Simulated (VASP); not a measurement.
BaF2:

```xyz
3
Lattice="0.0000 3.1000 3.1000 3.1000 0.0000 3.1000 3.1000 3.1000 0.0000" Properties=species:S:1:pos:R:3 pbc="T T T"
Ba    0.0000    0.0000    0.0000
F     4.6501    4.6501    4.6501
F     1.5500    1.5500    1.5500
```

- Program: VASP 6.6.1
- Task: relaxation of cell and atoms
- Functional: PBE
- Potentials or basis: VASP PAW PBE potentials, release 64 (Ba_sv, F)
- Cutoff: 600 eV
- k mesh: 8 × 8 × 8
- Occupations: fermi-dirac, width 0.05 eV
- Spin: no spin polarisation

At the start: pressure 2.3 GPa; volume 19.86 Å³/atom.

Q: Where does the relaxation end?

A: Over 3 steps the energy falls by 5.4 meV/atom and the volume is 20.65 Å³/atom (+4.0 %); space group Fm-3m (No. 225, to 0.1 Å) before and after.

The path:
```csv
step,energy change (eV),largest force (eV/Å),pressure (GPa),volume (Å³)
1,0.0000,0.0000,2.28,59.58
2,-0.0162,0.0000,-0.08,62.06
3,-0.0162,0.0000,0.00,61.96
```

Final structure:
```xyz
3
Lattice="0.0000 3.1406 3.1406 3.1406 0.0000 3.1406 3.1406 3.1406 0.0000" Properties=species:S:1:pos:R:3 pbc="T T T"
Ba    0.0000    0.0000    0.0000
F     4.7109    4.7109    4.7109
F     1.5703    1.5703    1.5703
```

The PBE cell relaxation behind this (3 atoms in its input) took 2.7 min on one MPI rank of Intel Xeon 8259CL. The command was `mpirun -np 1 vasp_std > vasp.out`. The host was shared, so the time is rough.
